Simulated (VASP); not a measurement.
A run of VASP 6.6.1:

The input INCAR:

```
PREC     = Accurate       # precision mode
ENCUT    = 500            # plane-wave cutoff, eV
EDIFF    = 1E-6           # SCF threshold, eV
ISMEAR   = 0              # smearing method
SIGMA    = 0.1            # smearing width, eV
LREAL    = False          # projectors in reciprocal space
LASPH    = True           # aspherical terms in the spheres
NELM     = 200            # most SCF steps
ALGO     = Normal         # electronic algorithm
ISIF     = 2              # what is computed and relaxed
LWAVE    = False          # write WAVECAR
LCHARG   = False          # write CHGCAR
ISPIN    = 2              # spin polarisation
MAGMOM   = 0 1            # initial moments
LORBIT   = 11             # projections on sites
LMAXMIX  = 4              # l up to which the mixer works
GGA      = PE             # functional
NBANDS   = 23             # bands
GGA_COMPAT= False
```

File KPOINTS:

```
Automatic mesh
0
Gamma
  6 6 4
```

Contents of POSCAR:

```
KRh
1.0
    2.5167904966     -1.4642044936      0.0000000000
    2.5167904966      1.4642044936      0.0000000000
   -1.5471817224      0.0000000000      5.4768364651
K Rh
1 1
Direct
    0.5000000000      0.5000000000      0.0000000000
    0.0000000000      0.0000000000      0.5000000000
```

Potentials or basis: VASP PAW PBE potentials, release 64 (K_sv, Rh_pv).

Launch:

```sh
$ cat potpaw_PBE.64/K_sv/POTCAR potpaw_PBE.64/Rh_pv/POTCAR > POTCAR
$ mpirun -np 1 vasp_std > vasp.out
```

Hardware: 1 thread of Intel Xeon 8259CL (shared host).

**Question.** How long does it take, and how much memory?

**Answer.** Wall time 110 s on 1 thread of Intel Xeon 8259CL (shared host), peak memory 0.22 GiB. Counts: scf iterations 14, k points 47.
